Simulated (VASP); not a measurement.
# Ir (P6_3/mmc) in VASP: single point with r2SCAN

Aim: the single point of Ir with r2SCAN.

All numbers are computed with VASP 6.6.1; they aren't measurements. Logs are shortened: lines on timing, memory, paths and dates and some standing lists are left out, and cuts for length are marked.

### 1 The cell of the first run

Symmetry: P6_3/mmc, No. 194, hexagonal system. Conventional cell: a = 2.720 Å, b = 2.720 Å, c = 8.881 Å, α = 90.00°, β = 90.00°, γ = 120.00°. Within 3.6 Å of Ir (site symmetry -3m) lie 12 Ir at 2.72 Å. Within 3.6 Å of Ir (site symmetry -6m2) lie 12 Ir at 2.72 Å.

This isn't the form of Ir at room conditions, which is fcc.

### 2 Single point, r2SCAN

Contents of POSCAR:

```
Ir
1.0
    2.7203055325      0.0000000000      0.0000000000
   -1.3601527662      2.3558536972      0.0000000000
    0.0000000000      0.0000000000      8.8810784091
Ir
4
Direct
    0.0000000000      0.0000000000      0.0000000000
    0.3333333333      0.6666666667      0.2500000000
    0.0000000000      0.0000000000      0.5000000000
    0.6666666667      0.3333333333      0.7500000000
```

Contents of INCAR.step1:

```
SYSTEM = Ir
ALGO     = Normal         ! electronic algorithm
EDIFF    = 1E-4           ! SCF threshold, eV
ENCUT    = 520            ! plane-wave cutoff, eV
GGA      = PE             ! functional
ISMEAR   = 0              ! smearing method
LASPH    = .True.         ! aspherical terms in the spheres
LCHARG   = .False.        ! write CHGCAR
LREAL    = .False.        ! projectors in reciprocal space
LWAVE    = .True.         ! write WAVECAR
NBANDS   = 26             ! bands
NELM     = 100            ! most SCF steps
PREC     = Accurate       ! precision mode
SIGMA    = 0.1            ! smearing width, eV
```

Contents of INCAR.step2:

```
SYSTEM = Ir
ALGO     = Normal         ! electronic algorithm
EDIFF    = 1E-6           ! SCF threshold, eV
ENCUT    = 520            ! plane-wave cutoff, eV
ISIF     = 2              ! what is computed and relaxed
ISMEAR   = 0              ! smearing method
ISTART   = 1            
LASPH    = .True.         ! aspherical terms in the spheres
LCHARG   = .False.        ! write CHGCAR
LMIXTAU  = .True.       
LREAL    = .False.        ! projectors in reciprocal space
LWAVE    = .False.        ! write WAVECAR
METAGGA  = R2SCAN         ! meta-GGA
NBANDS   = 26             ! bands
NELM     = 100            ! most SCF steps
PREC     = Accurate       ! precision mode
SIGMA    = 0.1            ! smearing width, eV
```

Contents of KPOINTS:

```
k-points
0
Gamma
  18 18 6
  0 0 0
```

Potentials or basis: VASP PAW PBE potentials, release 64 (Ir).

On the command line:

```
$ cat potpaw_PBE.64/Ir/POTCAR > POTCAR
$ cp INCAR.step1 INCAR
$ mpirun -np 1 vasp_std > vasp.out
$ cp INCAR.step2 INCAR
$ mpirun -np 1 vasp_std > vasp.out
```

OUTCAR:

```text
SYSTEM = Ir
   EDIFF = 1E-6
   ENCUT = 520
   ISIF = 2
   ISMEAR = 0
   ISTART = 1
   LASPH = .True.
   LREAL = .False.
   METAGGA = R2SCAN
   NELM = 100
   PREC = Accurate

 ion  position               nearest neighbor table
   1  0.000  0.000  0.000-   2 2.72   4 2.72   2 2.72   4 2.72   4 2.72   2 2.72
   2  0.333  0.667  0.250-   1 2.72   3 2.72   1 2.72   3 2.72   1 2.72   3 2.72
   3  0.000  0.000  0.500-   2 2.72   4 2.72   2 2.72   4 2.72   4 2.72   2 2.72
   4  0.667  0.333  0.750-   1 2.72   3 2.72   1 2.72   3 2.72   1 2.72   3 2.72

  LATTYP: Found a hexagonal cell.
 ALAT       =     2.7203055325
 C/A-ratio  =     3.2647356347

  Lattice vectors:

 A1 = (   2.7203055325,   0.0000000000,   0.0000000000)
 A2 = (  -1.3601527662,   2.3558536972,   0.0000000000)
 A3 = (   0.0000000000,   0.0000000000,   8.8810784091)

Analysis of symmetry for initial positions (statically):
=====================================================================
 Subroutine PRICEL returns:
 Original cell was already a primitive cell.

 Routine SETGRP: Setting up the symmetry group for a
 hexagonal supercell.

 Subroutine GETGRP returns: Found 24 space group operations
 (whereof 12 operations were pure point group operations)
 out of a pool of 24 trial point group operations.

The static configuration has the point symmetry D_3d.
 The point group associated with its full space group is D_6h.

Analysis of symmetry for dynamics (positions and initial velocities):
=====================================================================
 Subroutine PRICEL returns:
 Original cell was already a primitive cell.

 Routine SETGRP: Setting up the symmetry group for a
 hexagonal supercell.

 Subroutine GETGRP returns: Found 24 space group operations
 (whereof 12 operations were pure point group operations)
 out of a pool of 24 trial point group operations.

The dynamic configuration has the point symmetry D_3d.
 The point group associated with its full space group is D_6h.

 Subroutine INISYM returns: Found 24 space group operations
 (whereof 12 operations are pure point group operations),
 and found     1 'primitive' translations

----------------------------------------------------------------------------------------

                                     Primitive cell

  volume of cell :      56.9157

  direct lattice vectors                    reciprocal lattice vectors
     2.720305532  0.000000000  0.000000000     0.367605766  0.212237288  0.000000000
    -1.360152766  2.355853697  0.000000000     0.000000000  0.424474576  0.000000000
     0.000000000  0.000000000  8.881078409     0.000000000  0.000000000  0.112598938

  length of vectors
     2.720305532  2.720305532  8.881078409     0.424474576  0.424474576  0.112598938

  position of ions in fractional coordinates (direct lattice)
     0.000000000  0.000000000  0.000000000
     0.333333333  0.666666667  0.250000000
     0.000000000  0.000000000  0.500000000
     0.666666667  0.333333333  0.750000000

  ion indices of the primitive-cell ions
   primitive index   ion index
                 1           1
                 2           2
                 3           3
                 4           4

----------------------------------------------------------------------------------------

 KPOINTS: k-points

Automatic generation of k-mesh.
 Grid dimensions read from file:
 generate k-points for:   18   18    6

 Generating k-lattice:

  Cartesian coordinates                     Fractional coordinates (reciprocal lattice)
     0.020422543  0.011790960  0.000000000     0.055555556 -0.000000000  0.000000000
     0.000000000  0.023581921  0.000000000     0.000000000  0.055555556  0.000000000
     0.000000000  0.000000000  0.018766490     0.000000000  0.000000000  0.166666667

  Length of vectors
     0.023581921  0.023581921  0.018766490

  Shift w.r.t. Gamma in fractional coordinates (k-lattice)
     0.000000000  0.000000000  0.000000000

 Subroutine IBZKPT returns following result:
 ===========================================

 Found    148 irreducible k-points:

 Following reciprocal coordinates:
            Coordinates               Weight
  0.000000  0.000000  0.000000      1.000000
  0.055556 -0.000000  0.000000      6.000000
  0.111111 -0.000000  0.000000      6.000000
  0.166667  0.000000  0.000000      6.000000
  0.222222  0.000000  0.000000      6.000000
  0.277778 -0.000000  0.000000      6.000000
[... 16 lines left out ...]
  0.333333  0.111111  0.000000     12.000000
  0.388889  0.111111  0.000000     12.000000
 [... further k-points ...]
   k-points           NKPTS =    148   k-points in BZ     NKDIM =    148   number of bands    NBANDS=     26
   number of dos      NEDOS =    301   number of ions     NIONS =      4
   total plane-waves  NPLWV =  28000
   dimension x,y,z NGX =    20 NGY =   20 NGZ =   70
   dimension x,y,z NGXF=    40 NGYF=   40 NGZF=  140
   ions per type =               4
   NGX,Y,Z   is equivalent  to a cutoff of  12.22, 12.22, 13.10 a.u.
   NGXF,Y,Z  is equivalent  to a cutoff of  24.45, 24.45, 26.21 a.u.
 SYSTEM =  Ir
   PREC   = accura    normal or accurate (medium, high low for compatibility)
   ISTART =      1    job   : 0-new  1-cont  2-samecut
   ICHARG =      0    charge: 1-file 2-atom 10-const
   ISPIN  =      1    spin polarized calculation?
   LNONCOLLINEAR =      F non collinear calculations
   LSORBIT =      F    spin-orbit coupling
   LASPH  =      T    aspherical Exc in radial PAW
   ENCUT  =  520.0 eV  38.22 Ry    6.18 a.u.   5.06  5.06 16.51*2*pi/ulx,y,z
   NELM   =    100;   NELMIN=  2; NELMDL=  0     # of ELM steps
   EDIFF  = 0.1E-05   stopping-criterion for ELM
   LREAL  =      F    real-space projection
[... 7 lines left out ...]
   TEBEG  =    0.0;   TEEND  =   0.0 temperature during run
   PSTRESS=    0.0 pullay stress
   NELECT =      36.0000    total number of electrons
   NUPDOWN=      -1.0000    fix difference up-down
   EMIN   =  10.00;   EMAX   =-10.00  energy-range for DOS
   EFERMI =   0.00;   METHOD = LEGACY
   ISMEAR =     0;   SIGMA  =   0.10  broadening in eV -4-tet -1-fermi 0-gaus
   EFERMI_NEDOS =   21; number of points for ismear=-14 and -15
   IALGO  =     38    algorithm
   IMIX   =      4    mixing-type and parameters
     AMIX     =   0.40;   BMIX     =  1.00
     AMIX_MAG =   1.60;   BMIX_MAG =  1.00
  volume/ion in A,a.u.               =      14.23        96.02
  Fermi-wavevector in a.u.,A,eV,Ry     =   1.405287  2.655608 26.869223  1.974832
  Thomas-Fermi vector in A             =   2.527764
   LORBIT       =      0    0 simple, 1 ext, 2 COOP (PROOUT), +10 PAW based schemes
   METAGGA = R2SCAN    functional components
   LHFCALC =     F    Hartree Fock is set to
   AEXX    =    0.0000 exact exchange contribution
   IVDW    =     0    specifies the selected vdW correction
   LEPSILON=     F    determine dielectric tensor
   LRPA    =     F    only Hartree local field effects (RPA)
 non-spin polarized calculation
 Gauss-broadening in eV      SIGMA  =   0.10
  energy-cutoff  :      520.00
  volume of cell :       56.92
 maximum number of plane-waves:      1557
   NGX = 11   NGY = 11   NGZ = 33

 number of electron      36.0000000 magnetization

 Free energy of the ion-electron system (eV)
  ---------------------------------------------------
  ext. energy  EPLUGINS =         0.00000000
  ---------------------------------------------------
  free energy    TOTEN  =      -209.31499321 eV

  energy without entropy =     -209.29647460  energy(sigma->0) =     -209.30573391

 E-fermi :  10.1082     XC(G=0): -15.2923

 val. band max:       10.1071850509   @ k =   0.3889  -0.0000   0.3333
 cond. band min:      10.1109263881   @ k =   0.3889   0.2222   0.1667
 fundamental gap:      0.0037413372
 Fermi energy:        10.1081828556

 k-point     1 :       0.0000    0.0000    0.0000
  band No.  band energies     occupation
      1      -1.3911      2.00000
      2       0.8816      2.00000
      3       0.9218      2.00000
      4       1.7229      2.00000
      5       5.5825      2.00000
      6       5.6275      2.00000
[... 18 lines left out ...]
     25      17.6056      0.00000
     26      23.8957      0.00000

 k-point     2 :       0.0556   -0.0000    0.0000
  band No.  band energies     occupation
      1      -1.2640      2.00000
      2       1.0030      2.00000
      3       1.0429      2.00000
      4       1.8396      2.00000
      5       5.4075      2.00000
      6       5.5387      2.00000
[... 18 lines left out ...]
     25      17.5665      0.00000
     26      24.0814      0.00000

 k-point     3 :       0.1111   -0.0000    0.0000
  band No.  band energies     occupation
      1      -0.8930      2.00000
      2       1.3454      2.00000
      3       1.3844      2.00000
      4       2.1694      2.00000
      5       5.0394      2.00000
      6       5.3066      2.00000
[... 18 lines left out ...]
     25      17.4543      0.00000
     26      24.5522      0.00000

 k-point     4 :       0.1667    0.0000    0.0000
  band No.  band energies     occupation
      1      -0.3113      2.00000
      2       1.8270      2.00000
      3       1.8649      2.00000
      4       2.6375      2.00000
      5       4.6528      2.00000
      6       5.0021      2.00000
[... 18 lines left out ...]
     25      17.2904      0.00000
     26      24.9774      0.00000
[... 496 lines left out ...]
      1       2.0495      2.00000
      2       2.5974      2.00000
      3       2.8790      2.00000
      4       3.3042      2.00000
      5       4.1528      2.00000
      6       4.2349      2.00000
[... 18 lines left out ...]
     25      18.6455      0.00000
     26      20.2337      0.00000

 k-point    23 :       0.3333    0.1111    0.0000
  band No.  band energies     occupation
      1       2.1619      2.00000
      2       2.3921      2.00000
      3       2.9088      2.00000
      4       3.3473      2.00000
      5       4.0197      2.00000
      6       4.0300      2.00000
[... 18 lines left out ...]
     25      18.1606      0.00000
     26      19.1203      0.00000

 k-point    24 :       0.3889    0.1111    0.0000
  band No.  band energies     occupation
      1       2.1235      2.00000
      2       2.2323      2.00000
      3       2.7818      2.00000
      4       3.4036      2.00000
      5       3.8694      2.00000
      6       4.1205      2.00000
[... 18 lines left out ...]
     25      18.4672      0.00000
     26      18.5362      0.00000

 [... further k-points ...]

------------------------ aborting loop because EDIFF is reached ----------------------------------------

  FORCE on cell =-STRESS in cart. coord.  units (eV):
  Direction    XX          YY          ZZ          XY          YZ          ZX
  --------------------------------------------------------------------------------------
  -------------------------------------------------------------------------------------
  Total        0.8619858      0.8619858      0.8918960      0.0000000      0.0000000      0.0000000
  in kB       24.2649262     24.2649262     25.1069003      0.0000000      0.0000000      0.0000000
  external PRESSURE =      24.5455842 kB  Pullay stress =       0.0000000 kB

 VOLUME and BASIS-vectors are now :
 -----------------------------------------------------------------------------
  energy-cutoff  :      520.00
  volume of cell :       56.92
      direct lattice vectors                 reciprocal lattice vectors
     2.720305532  0.000000000  0.000000000     0.367605766  0.212237288  0.000000000
    -1.360152766  2.355853697  0.000000000     0.000000000  0.424474576  0.000000000
     0.000000000  0.000000000  8.881078409     0.000000000  0.000000000  0.112598938

 POSITION                                       TOTAL-FORCE (eV/Angst)
 -----------------------------------------------------------------------------------
      0.00000      0.00000      0.00000        -0.000000      0.000000     -0.000000
     -0.00000      1.57057      2.22027         0.000000     -0.000000      0.000000
      0.00000      0.00000      4.44054        -0.000000      0.000000     -0.000000
      1.36015      0.78528      6.66081        -0.000000      0.000000     -0.000000
 -----------------------------------------------------------------------------------
    total drift:                                0.000000     -0.000000      0.000000

  FREE ENERGIE OF THE ION-ELECTRON SYSTEM (eV)
  ---------------------------------------------------
  free  energy   TOTEN  =      -209.3149932139 eV

  energy  without entropy=     -209.2964745983  energy(sigma->0) =     -209.30573391
```

Run time: 12 min. Hardware: 1 thread of Intel Xeon 6975P-C (Granite Rapids), shared host; peak memory 0.29 GiB.

Results:

```yaml
Free_energy: -209.3150 eV
Pressure: 2.5 GPa
Band_gap_on_the_k_mesh: zero (bands 18 and 19 overlap by 2.63 eV)
```

Caveat: the PAW data sets were made with another functional, which shifts forces and pressure a little; spin-orbit coupling is left out, which moves the levels of the heavy elements.
